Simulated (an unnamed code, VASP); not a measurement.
## One calculation of WSe2, two programs

```
W Se
1.0
     3.29000    0.00000    0.00000
    -1.64500    2.84922    0.00000
     0.00000    0.00000   12.97000
W Se
2 4
Direct
  0.33333 0.66667 0.25000
  0.66667 0.33333 0.75000
  0.37421 0.55499 0.62100
  0.66667 0.33333 0.12100
  0.33333 0.66667 0.87900
  0.66667 0.33333 0.37900
```

Alike in both runs: task single point; functional LDA; k mesh 12 × 12 × 2; occupations gaussian, width 0.05 eV; no spin polarisation.

|  | VASP | unnamed code |
| --- | --- | --- |
| version | VASP 6.6.1 | unnamed code |
| potentials or method | VASP PAW LDA potentials, release 64 (W_sv, Se) | scalar-relativistic, plane waves, PAW |
| plane-wave cutoff (eV) | 500 | 420 |
| valence electrons in the cell | 52 | 92 |

VASP gave:

| Property | Result |
| --- | --- |
| gap on the k mesh at the Fermi level (eV) | 0.86 |
| least direct gap on the mesh (eV) | 1.37 |
| pressure (GPa) | -0.2 |
| traceless stress, the component that is largest in VASP (GPa) | 8.33 |
| rms of the force components (eV/Å) | 1.724 |

What did the unnamed code give for the same quantities?

gap on the k mesh at the Fermi level (eV): 0.87; least direct gap on the mesh (eV): 1.38; pressure (GPa): -0.9; traceless stress, the component that is largest in VASP (GPa): 8.24; rms of the force components (eV/Å): 1.702.

LDA's correlation is that of Perdew and Zunger in VASP and of Perdew and Wang (1992) in the unnamed code. Atom by atom the forces differ by 0.050 eV/Å (rms over components). VASP's potentials hold 52 valence electrons a cell and the unnamed code's 92, so a difference there can come from the potentials and not from the codes.

Neither program's run includes spin-orbit coupling.

Time and hardware:

|  | VASP | unnamed code |
| --- | --- | --- |
| wall time | not given | 48 s |
| run on | 1 core | 2 threads |
| processor | Intel Xeon 8259CL | Arm Neoverse V1 |
| launch command | `mpirun -np 1 vasp_std > vasp.out` | `dft run input.yaml --threads 2 --pin off --max-ram 5120MiB --backend cpu --events-out ev --progress --plain --runs-dir out` |

Each run was timed once on a shared host, so it is rough. A time includes anything else that the run computed. The unnamed code was a development build. These times show the scale of the cost.
